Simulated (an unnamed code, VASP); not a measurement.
**One calculation of Be4NiGe, two programs**

```
Be Ni Ge
1.0
     4.33585    0.00000    0.00000
     2.16792    3.75496    0.00000
     2.16792    1.25165    3.54021
Be Ni Ge
4 1 1
Direct
  0.37674 0.37674 0.37674
  0.86979 0.37674 0.37674
  0.37674 0.37674 0.86979
  0.37674 0.86979 0.37674
  0.75000 0.75000 0.75000
  0.00000 0.00000 0.00000
```

Alike in both runs: task single point; functional PBEsol; k mesh 7 × 7 × 7; occupations fermi-dirac, width 0.05 eV; collinear spin.

|  | VASP | unnamed code |
| --- | --- | --- |
| version | VASP 6.6.1 | unnamed code |
| potentials or method | VASP PAW PBE potentials, release 64 (Be, Ni, Ge_d), cutoff 600 eV | plane waves, PAW |
| valence electrons in the cell | 32 | 40 |

```tsv
	VASP	unnamed code	unnamed code less VASP
gap on the k mesh at the Fermi level (eV)	none	none	-
net moment per atom (μB)	0.00	0.00	0.000
```

VASP's potentials were made for PBE, not for PBEsol. A gap of «none» marks a metal or a gap that the smearing closes. With one functional, cell and mesh, what is left measures potentials, basis and numerics. VASP's potentials hold 32 valence electrons a cell and the unnamed code's 40, so a difference there can come from the potentials and not from the codes. The unnamed code's warnings: seeded moment not kept.
